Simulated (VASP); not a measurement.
# Si (Fd-3m) in VASP: further runs

Aim: see how the results for Si move with the level of theory and the settings. Levels: PBE, LDA. Tasks: relaxation of cell and atoms, single point.

Everything below comes from runs of VASP 6.6.1. Logs are shortened: lines on timing, memory, paths and dates and some standing lists are left out, and cuts for length are marked.

## 1. The cell of the first run

It takes space group Fd-3m (No. 227, cubic). The conventional cell has a = 5.470 Å, b = 5.470 Å, c = 5.470 Å, α = 90.00°, β = 90.00°, γ = 90.00°. Within 3.1 Å of Si (site symmetry -43m) lie 4 Si at 2.37 Å.

## 2. Relaxation of cell and atoms, PBE

Input file INCAR:

```
  ALGO = Normal
  EDIFF = 1E-7
  EDIFFG = -0.001
  ENCUT = 500
  GGA = PE
  GGA_COMPAT = F
  IBRION = 2
  ISIF = 3
  ISMEAR = 0
  LASPH = T
  LCHARG = F
  LREAL = F
  LWAVE = F
  NELM = 120
  NELMIN = 4
  NSW = 80
  PREC = Accurate
  SIGMA = 0.01
```

Input file KPOINTS:

```
k-points
0
Gamma
  8 8 8
```

Input file POSCAR:

```
Si
1.0
    0.0000000000      2.7351533510      2.7351533510
    2.7351533510      0.0000000000      2.7351533510
    2.7351533510      2.7351533510      0.0000000000
Si
2
Direct
    0.5000000000      0.5000000000      0.5000000000
    0.7500000000      0.7500000000      0.7500000000
```

Potentials or basis: VASP PAW PBE potentials, release 64 (Si).

Launch:

```console
$ cat potpaw_PBE.64/Si/POTCAR > POTCAR
$ mpirun -np 1 vasp_std > vasp.out
```

OUTCAR:

```text
EDIFF = 1E-7
   EDIFFG = -0.001
   ENCUT = 500
   GGA = PE
   IBRION = 2
   ISIF = 3
   ISMEAR = 0
   LASPH = T
   LREAL = F
   NELM = 120
   NELMIN = 4
   NSW = 80
   PREC = Accurate

 ion  position               nearest neighbor table
   1  0.500  0.500  0.500-   2 2.37   2 2.37   2 2.37   2 2.37
   2  0.750  0.750  0.750-   1 2.37   1 2.37   1 2.37   1 2.37

  LATTYP: Found a face centered cubic cell.
 ALAT       =     5.4703067020

  Lattice vectors:

 A1 = (   0.0000000000,   2.7351533510,   2.7351533510)
 A2 = (   2.7351533510,   0.0000000000,   2.7351533510)
 A3 = (   2.7351533510,   2.7351533510,   0.0000000000)

Analysis of symmetry for initial positions (statically):
=====================================================================
 Subroutine PRICEL returns:
 Original cell was already a primitive cell.

 Routine SETGRP: Setting up the symmetry group for a
 face centered cubic supercell.

 Subroutine GETGRP returns: Found 48 space group operations
 (whereof 24 operations were pure point group operations)
 out of a pool of 48 trial point group operations.

The static configuration has the point symmetry T_d .
 The point group associated with its full space group is O_h .

Analysis of symmetry for dynamics (positions and initial velocities):
=====================================================================
 Subroutine PRICEL returns:
 Original cell was already a primitive cell.

 Routine SETGRP: Setting up the symmetry group for a
 face centered cubic supercell.

 Subroutine GETGRP returns: Found 48 space group operations
 (whereof 24 operations were pure point group operations)
 out of a pool of 48 trial point group operations.

The dynamic configuration has the point symmetry T_d .
 The point group associated with its full space group is O_h .

 Subroutine INISYM returns: Found 48 space group operations
 (whereof 24 operations are pure point group operations),
 and found     1 'primitive' translations

----------------------------------------------------------------------------------------

                                     Primitive cell

  volume of cell :      40.9237

  direct lattice vectors                    reciprocal lattice vectors
     0.000000000  2.735153351  2.735153351    -0.182805107  0.182805107  0.182805107
     2.735153351  0.000000000  2.735153351     0.182805107 -0.182805107  0.182805107
     2.735153351  2.735153351  0.000000000     0.182805107  0.182805107 -0.182805107

  length of vectors
     3.868090964  3.868090964  3.868090964     0.316627733  0.316627733  0.316627733

  position of ions in fractional coordinates (direct lattice)
     0.500000000  0.500000000  0.500000000
     0.750000000  0.750000000  0.750000000

  ion indices of the primitive-cell ions
   primitive index   ion index
                 1           1
                 2           2

----------------------------------------------------------------------------------------

 KPOINTS: k-points

Automatic generation of k-mesh.
 Grid dimensions read from file:
 generate k-points for:    8    8    8

 Generating k-lattice:

  Cartesian coordinates                     Fractional coordinates (reciprocal lattice)
    -0.022850638  0.022850638  0.022850638     0.125000000  0.000000000  0.000000000
     0.022850638 -0.022850638  0.022850638     0.000000000  0.125000000  0.000000000
     0.022850638  0.022850638 -0.022850638     0.000000000  0.000000000  0.125000000

  Length of vectors
     0.039578467  0.039578467  0.039578467

  Shift w.r.t. Gamma in fractional coordinates (k-lattice)
     0.000000000  0.000000000  0.000000000

 Subroutine IBZKPT returns following result:
 ===========================================

 Found     29 irreducible k-points:

 Following reciprocal coordinates:
            Coordinates               Weight
  0.000000  0.000000  0.000000      1.000000
  0.125000  0.000000  0.000000      8.000000
  0.250000  0.000000  0.000000      8.000000
  0.375000  0.000000  0.000000      8.000000
  0.500000  0.000000  0.000000      4.000000
  0.125000  0.125000  0.000000      6.000000
[... 16 lines left out ...]
  0.500000  0.250000  0.125000     48.000000
 -0.375000  0.250000  0.125000     24.000000
 [... further k-points ...]
   k-points           NKPTS =     29   k-points in BZ     NKDIM =     29   number of bands    NBANDS=      8
   number of dos      NEDOS =    301   number of ions     NIONS =      2
   total plane-waves  NPLWV =  21952
   dimension x,y,z NGX =    28 NGY =   28 NGZ =   28
   dimension x,y,z NGXF=    56 NGYF=   56 NGZF=   56
   ions per type =               2
   NGX,Y,Z   is equivalent  to a cutoff of  12.03, 12.03, 12.03 a.u.
   NGXF,Y,Z  is equivalent  to a cutoff of  24.07, 24.07, 24.07 a.u.
 SYSTEM =  unknown system
   PREC   = accura    normal or accurate (medium, high low for compatibility)
   ISTART =      0    job   : 0-new  1-cont  2-samecut
   ICHARG =      2    charge: 1-file 2-atom 10-const
   ISPIN  =      1    spin polarized calculation?
   LNONCOLLINEAR =      F non collinear calculations
   LSORBIT =      F    spin-orbit coupling
   LASPH  =      T    aspherical Exc in radial PAW
   ENCUT  =  500.0 eV  36.75 Ry    6.06 a.u.   7.05  7.05  7.05*2*pi/ulx,y,z
   NELM   =    120;   NELMIN=  4; NELMDL= -5     # of ELM steps
   EDIFF  = 0.1E-06   stopping-criterion for ELM
   LREAL  =      F    real-space projection
   EDIFFG = -.1E-02   stopping-criterion for IOM
   NSW    =     80    number of steps for IOM
   IBRION =      2    ionic relax: 0-MD 1-quasi-New 2-CG
   NFREE  =      1    steps in history (QN), initial steepest desc. (CG)
   ISIF   =      3    stress and relaxation
   ISYM   =      2    0-nonsym 1-usesym 2-fastsym
   POTIM  = 0.5000    time-step for ionic-motion
   TEBEG  =    0.0;   TEEND  =   0.0 temperature during run
   PSTRESS=    0.0 pullay stress
   NELECT =       8.0000    total number of electrons
   NUPDOWN=      -1.0000    fix difference up-down
   EMIN   =  10.00;   EMAX   =-10.00  energy-range for DOS
   EFERMI =   0.00;   METHOD = LEGACY
   ISMEAR =     0;   SIGMA  =   0.01  broadening in eV -4-tet -1-fermi 0-gaus
   EFERMI_NEDOS =   21; number of points for ismear=-14 and -15
   IALGO  =     38    algorithm
   IMIX   =      4    mixing-type and parameters
     AMIX     =   0.40;   BMIX     =  1.00
     AMIX_MAG =   1.60;   BMIX_MAG =  1.00
  volume/ion in A,a.u.               =      20.46       138.08
  Fermi-wavevector in a.u.,A,eV,Ry     =   0.950123  1.795472 12.282437  0.902734
  Thomas-Fermi vector in A             =   2.078470
   LORBIT       =      0    0 simple, 1 ext, 2 COOP (PROOUT), +10 PAW based schemes
   GGA     = PE    functional components
   LHFCALC =     F    Hartree Fock is set to
   AEXX    =    0.0000 exact exchange contribution
   IVDW    =     0    specifies the selected vdW correction
   LEPSILON=     F    determine dielectric tensor
   LRPA    =     F    only Hartree local field effects (RPA)
 conjugate gradient relaxation of ions
 non-spin polarized calculation
 Gauss-broadening in eV      SIGMA  =   0.01
  energy-cutoff  :      500.00
  volume of cell :       40.92
 maximum number of plane-waves:      1056
   NGX = 15   NGY = 15   NGZ = 15

--------------------------------------- Ionic step        1  -------------------------------------------

 number of electron       8.0000000 magnetization

 Free energy of the ion-electron system (eV)
  ---------------------------------------------------
  ext. energy  EPLUGINS =         0.00000000
  ---------------------------------------------------
  free energy    TOTEN  =       -10.84606075 eV

  energy without entropy =      -10.84606075  energy(sigma->0) =      -10.84606075

------------------------ aborting loop because EDIFF is reached ----------------------------------------

  FORCE on cell =-STRESS in cart. coord.  units (eV):
  Direction    XX          YY          ZZ          XY          YZ          ZX
  --------------------------------------------------------------------------------------
  -------------------------------------------------------------------------------------
  Total       -0.0204482     -0.0204482     -0.0204482      0.0000000      0.0000000      0.0000000
  in kB       -0.8005545     -0.8005545     -0.8005545      0.0000000      0.0000000      0.0000000
  external PRESSURE =      -0.8005545 kB  Pullay stress =       0.0000000 kB

 VOLUME and BASIS-vectors are now :
 -----------------------------------------------------------------------------
  energy-cutoff  :      500.00
  volume of cell :       40.92
      direct lattice vectors                 reciprocal lattice vectors
     0.000000000  2.735153351  2.735153351    -0.182805107  0.182805107  0.182805107
     2.735153351  0.000000000  2.735153351     0.182805107 -0.182805107  0.182805107
     2.735153351  2.735153351  0.000000000     0.182805107  0.182805107 -0.182805107
[... 37 lines left out ...]
 POSITION                                       TOTAL-FORCE (eV/Angst)
 -----------------------------------------------------------------------------------
      2.73380      2.73380      2.73380         0.000000      0.000000      0.000000
      4.10071      4.10071      4.10071        -0.000000     -0.000000     -0.000000
 -----------------------------------------------------------------------------------
    total drift:                                0.000000      0.000000     -0.000000

  FREE ENERGIE OF THE ION-ELECTRON SYSTEM (eV)
  ---------------------------------------------------
  free  energy   TOTEN  =       -10.8460675339 eV

  energy  without entropy=      -10.8460675339  energy(sigma->0) =      -10.84606753

--------------------------------------- Ionic step        3  -------------------------------------------

 number of electron       8.0000000 magnetization

 Free energy of the ion-electron system (eV)
  ---------------------------------------------------
  ext. energy  EPLUGINS =         0.00000000
  ---------------------------------------------------
  free energy    TOTEN  =       -10.84607115 eV

  energy without entropy =      -10.84607115  energy(sigma->0) =      -10.84607115

 E-fermi :   5.7261     XC(G=0):  -9.3267

 val. band max:        5.6184614317   @ k =   0.0000   0.0000   0.0000
 cond. band min:       6.2683321940   @ k =   0.3750   0.3750   0.0000
 fundamental gap:      0.6498707623
 Fermi energy:         5.7260926356

 k-point     1 :       0.0000    0.0000    0.0000
  band No.  band energies     occupation
      1      -6.1971      2.00000
      2       5.6185      2.00000
      3       5.6185      2.00000
      4       5.6185      2.00000
      5       8.1748      0.00000
      6       8.1748      0.00000
      7       8.1748      0.00000
      8       8.7535      0.00000

 k-point     2 :       0.1250    0.0000    0.0000
  band No.  band energies     occupation
      1      -5.9966      2.00000
      2       4.0276      2.00000
      3       5.3360      2.00000
      4       5.3360      2.00000
      5       8.0616      0.00000
      6       8.5904      0.00000
      7       8.5904      0.00000
      8      10.1521      0.00000
[... 221 lines left out ...]
 k-point    23 :       0.5000    0.2500    0.1250
  band No.  band energies     occupation
      1      -4.0225      2.00000
      2      -0.1696      2.00000
      3       2.3619      2.00000
      4       3.7306      2.00000
      5       8.4827      0.00000
      6       9.1483      0.00000
      7      10.5963      0.00000
      8      11.4971      0.00000

 k-point    24 :      -0.3750    0.2500    0.1250
  band No.  band energies     occupation
      1      -3.3882      2.00000
      2      -1.0893      2.00000
      3       2.2306      2.00000
      4       3.5075      2.00000
      5       8.6424      0.00000
      6       8.7645      0.00000
      7      11.4656      0.00000
      8      12.6849      0.00000

 [... further k-points ...]

------------------------ aborting loop because EDIFF is reached ----------------------------------------

  FORCE on cell =-STRESS in cart. coord.  units (eV):
  Direction    XX          YY          ZZ          XY          YZ          ZX
  --------------------------------------------------------------------------------------
  -------------------------------------------------------------------------------------
  Total        0.0013467      0.0013467      0.0013467     -0.0000000      0.0000000      0.0000000
  in kB        0.0527745      0.0527745      0.0527745     -0.0000000      0.0000000      0.0000000
  external PRESSURE =       0.0527745 kB  Pullay stress =       0.0000000 kB

 VOLUME and BASIS-vectors are now :
 -----------------------------------------------------------------------------
  energy-cutoff  :      500.00
  volume of cell :       40.88
      direct lattice vectors                 reciprocal lattice vectors
     0.000000000  2.734280817  2.734280817    -0.182863441  0.182863441  0.182863441
     2.734280817  0.000000000  2.734280817     0.182863441 -0.182863441  0.182863441
     2.734280817  2.734280817  0.000000000     0.182863441  0.182863441 -0.182863441

 POSITION                                       TOTAL-FORCE (eV/Angst)
 -----------------------------------------------------------------------------------
      2.73428      2.73428      2.73428        -0.000000     -0.000000     -0.000000
      4.10142      4.10142      4.10142         0.000000      0.000000      0.000000
 -----------------------------------------------------------------------------------
    total drift:                                0.000000      0.000000     -0.000000

  FREE ENERGIE OF THE ION-ELECTRON SYSTEM (eV)
  ---------------------------------------------------
  free  energy   TOTEN  =       -10.8460711492 eV

  energy  without entropy=      -10.8460711492  energy(sigma->0) =      -10.84607115

 reached required accuracy - stopping structural energy minimisation
```

Wall time 13 s (1 thread of Intel Xeon 8481C, shared host); peak memory 0.14 GiB.

What came out:

```
Free energy                           : -10.8461 eV
Relaxed volume                        : 20.44 Å³/atom
Relaxed cell                          : a = 3.867 Å, b = 3.867 Å, c = 3.867 Å, α = 60.00°, β = 60.00°, γ = 60.00°
Space group after relaxing (to 0.1 Å) : Fd-3m (No. 227)
Energy gained by relaxing             : 0.0 meV/atom
Ionic steps                           : 3
Pressure after relaxing               : 0.0 GPa
Band gap on the k mesh                : 0.65 eV (least direct gap 2.56 eV)
```

Final structure:
```cif
data_structure
_symmetry_space_group_name_H-M 'P 1'
_symmetry_Int_Tables_number 1
_cell_length_a 3.8669
_cell_length_b 3.8669
_cell_length_c 3.8669
_cell_angle_alpha 60.000
_cell_angle_beta 60.000
_cell_angle_gamma 60.000
_cell_volume 40.88
loop_
_atom_site_label
_atom_site_type_symbol
_atom_site_fract_x
_atom_site_fract_y
_atom_site_fract_z
_atom_site_occupancy
Si1 Si 0.50000 0.50000 0.50000 1
Si2 Si 0.75000 0.75000 0.75000 1
```

## 3. Single point, LDA

Input file INCAR:

```
SYSTEM = Si
PREC = Accurate
ENCUT = 500
EDIFF = 1E-6
ISMEAR = 0
SIGMA = 0.02
LREAL = .FALSE.
LASPH = .TRUE.
NELM = 120
ALGO = Normal
ISIF = 2
LWAVE = .FALSE.
LCHARG = .TRUE.
GGA = CA
LELF = .TRUE.
LVHAR = .TRUE.
NBANDS = 11
GGA_COMPAT = .FALSE.
```

Input file KPOINTS:

```
Automatic mesh
0
G
  8 8 8
  0 0 0
```

POSCAR is that of step 2.

Potentials or basis: VASP PAW LDA potentials, release 64 (Si).

Launch:

```console
$ cat potpaw_LDA.64/Si/POTCAR > POTCAR
$ mpirun -np 1 vasp_std > vasp.out
```

Wall time 5.4 s (1 thread of Intel Xeon 8481C, shared host); peak memory 0.13 GiB.

Results (log left out):

```yaml
Free_energy: -11.8997 eV
Pressure: -3.3 GPa
Band_gap_on_the_k_mesh: 0.55 eV (least direct gap 2.51 eV)
```

Levels at points of the mesh, in eV from the valence-band top:
```csv
k point,band 1,band 2,band 3,band 4,band 5,band 6,band 7,band 8
"(0.00, 0.00, 0.00)",-11.81,0.00,0.00,0.00,2.51,2.51,2.51,2.96
"(0.50, 0.00, 0.00)",-9.53,-6.89,-1.18,-1.18,1.35,3.30,3.30,7.48
"(0.50, 0.50, 0.00)",-7.75,-7.75,-2.80,-2.80,0.64,0.64,9.79,9.79
```

Caveat: the cell stands under tension.
